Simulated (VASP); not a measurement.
Input of a VASP 6.6.1 run:

INCAR

```
PREC     = Accurate       # precision mode
ENCUT    = 520            # plane-wave cutoff, eV
EDIFF    = 1E-7           # SCF threshold, eV
ISMEAR   = -1             # smearing method
SIGMA    = 0.05           # smearing width, eV
LREAL    = Auto         
LASPH    = T              # aspherical terms in the spheres
NELM     = 100            # most SCF steps
ALGO     = Normal         # electronic algorithm
ISIF     = 2              # what is computed and relaxed
LWAVE    = F              # write WAVECAR
LCHARG   = F              # write CHGCAR
GGA      = PS             # functional
NBANDS   = 246            # bands
```

Contents of KPOINTS:

```
Automatic mesh
0
Gamma
  1 1 1
  0.5 0.5 0.5
```

Contents of POSCAR:

```
BN
1.0
    7.5756528571      0.0000000000      0.0000000000
    0.0000000000      8.8317983660      0.0000000000
    0.0000000000      0.0000000000      8.4120830816
B N
48 48
Direct
    0.0000000000      0.1667920000      0.0006550000
    0.0000000000      0.1667920000      0.5006550000
    0.3333330000      0.1667920000      0.0006550000
    0.3333330000      0.1667920000      0.5006550000
    0.1666670000      0.4167920000      0.0006550000
    0.1666670000      0.4167920000      0.5006550000
    0.0000000000      0.6667920000      0.0006550000
    0.0000000000      0.6667920000      0.5006550000
    0.6666670000      0.1667920000      0.0006550000
    0.6666670000      0.1667920000      0.5006550000
    0.5000000000      0.4167920000      0.0006550000
    0.5000000000      0.4167920000      0.5006550000
    0.3333330000      0.6667920000      0.0006550000
    0.3333330000      0.6667920000      0.5006550000
    0.1666670000      0.9167920000      0.0006550000
    0.1666670000      0.9167920000      0.5006550000
    0.8333330000      0.4167920000      0.0006550000
    0.8333330000      0.4167920000      0.5006550000
    0.6666670000      0.6667920000      0.0006550000
    0.6666670000      0.6667920000      0.5006550000
    0.5000000000      0.9167920000      0.0006550000
    0.5000000000      0.9167920000      0.5006550000
    0.8333330000      0.9167920000      0.0006550000
    0.8333330000      0.9167920000      0.5006550000
    0.1666670000      0.0832080000      0.2506550000
    0.1666670000      0.0832080000      0.7506550000
    0.0000000000      0.3332080000      0.2506550000
    0.0000000000      0.3332080000      0.7506550000
    0.5000000000      0.0832080000      0.2506550000
    0.5000000000      0.0832080000      0.7506550000
    0.3333330000      0.3332080000      0.2506550000
    0.3333330000      0.3332080000      0.7506550000
    0.1666670000      0.5832080000      0.2506550000
    0.1666670000      0.5832080000      0.7506550000
    0.0000000000      0.8332080000      0.2506550000
    0.0000000000      0.8332080000      0.7506550000
    0.8333330000      0.0832080000      0.2506550000
    0.8333330000      0.0832080000      0.7506550000
    0.6666670000      0.3332080000      0.2506550000
    0.6666670000      0.3332080000      0.7506550000
    0.5000000000      0.5832080000      0.2506550000
    0.5000000000      0.5832080000      0.7506550000
    0.3333330000      0.8332080000      0.2506550000
    0.3333330000      0.8332080000      0.7506550000
    0.8333330000      0.5832080000      0.2506550000
    0.8333330000      0.5832080000      0.7506550000
    0.6666670000      0.8332080000      0.2506550000
    0.6666670000      0.8332080000      0.7506550000
    0.0000000000      0.1671210000      0.1873450000
    0.0000000000      0.1671210000      0.6873450000
    0.3333330000      0.1671210000      0.1873450000
    0.3333330000      0.1671210000      0.6873450000
    0.1666670000      0.4171210000      0.1873450000
    0.1666670000      0.4171210000      0.6873450000
    0.0000000000      0.6671210000      0.1873450000
    0.0000000000      0.6671210000      0.6873450000
    0.6666670000      0.1671210000      0.1873450000
    0.6666670000      0.1671210000      0.6873450000
    0.5000000000      0.4171210000      0.1873450000
    0.5000000000      0.4171210000      0.6873450000
    0.3333330000      0.6671210000      0.1873450000
    0.3333330000      0.6671210000      0.6873450000
    0.1666670000      0.9171210000      0.1873450000
    0.1666670000      0.9171210000      0.6873450000
    0.8333330000      0.4171210000      0.1873450000
    0.8333330000      0.4171210000      0.6873450000
    0.6666670000      0.6671210000      0.1873450000
    0.6666670000      0.6671210000      0.6873450000
    0.5000000000      0.9171210000      0.1873450000
    0.5000000000      0.9171210000      0.6873450000
    0.8333330000      0.9171210000      0.1873450000
    0.8333330000      0.9171210000      0.6873450000
    0.1666670000      0.0828790000      0.4373450000
    0.1666670000      0.0828790000      0.9373450000
    0.0000000000      0.3328790000      0.4373450000
    0.0000000000      0.3328790000      0.9373450000
    0.5000000000      0.0828790000      0.4373450000
    0.5000000000      0.0828790000      0.9373450000
    0.3333330000      0.3328790000      0.4373450000
    0.3333330000      0.3328790000      0.9373450000
    0.1666670000      0.5828790000      0.4373450000
    0.1666670000      0.5828790000      0.9373450000
    0.0000000000      0.8328790000      0.4373450000
    0.0000000000      0.8328790000      0.9373450000
    0.8333330000      0.0828790000      0.4373450000
    0.8333330000      0.0828790000      0.9373450000
    0.6666670000      0.3328790000      0.4373450000
    0.6666670000      0.3328790000      0.9373450000
    0.5000000000      0.5828790000      0.4373450000
    0.5000000000      0.5828790000      0.9373450000
    0.3333330000      0.8328790000      0.4373450000
    0.3333330000      0.8328790000      0.9373450000
    0.8333330000      0.5828790000      0.4373450000
    0.8333330000      0.5828790000      0.9373450000
    0.6666670000      0.8328790000      0.4373450000
    0.6666670000      0.8328790000      0.9373450000
```

Potentials or basis: VASP PAW PBE potentials, release 64 (B, N).

Run with:

```sh
$ cat potpaw_PBE.64/B/POTCAR potpaw_PBE.64/N/POTCAR > POTCAR
$ mpirun -np 1 vasp_std > vasp.out
```

(1) Predict the largest force.

(2) Predict the pressure.

(3) What does it give for the band gap on the k mesh?

Results:

(1) 0.005 eV/Å.

(2) 0.6 GPa.

(3) 8.37 eV.

Caveat: the k points lie up to 0.83 Å⁻¹ apart; the PAW data sets were made with another functional, which shifts forces and pressure a little; a shifted mesh leaves out Γ, where band edges can lie.

Run time: the PBEsol single point behind this (96 atoms in its input) took 4.1 min on one MPI rank of Intel Xeon Platinum 8488C (Sapphire Rapids). The host was shared with other jobs, which can slow a run.
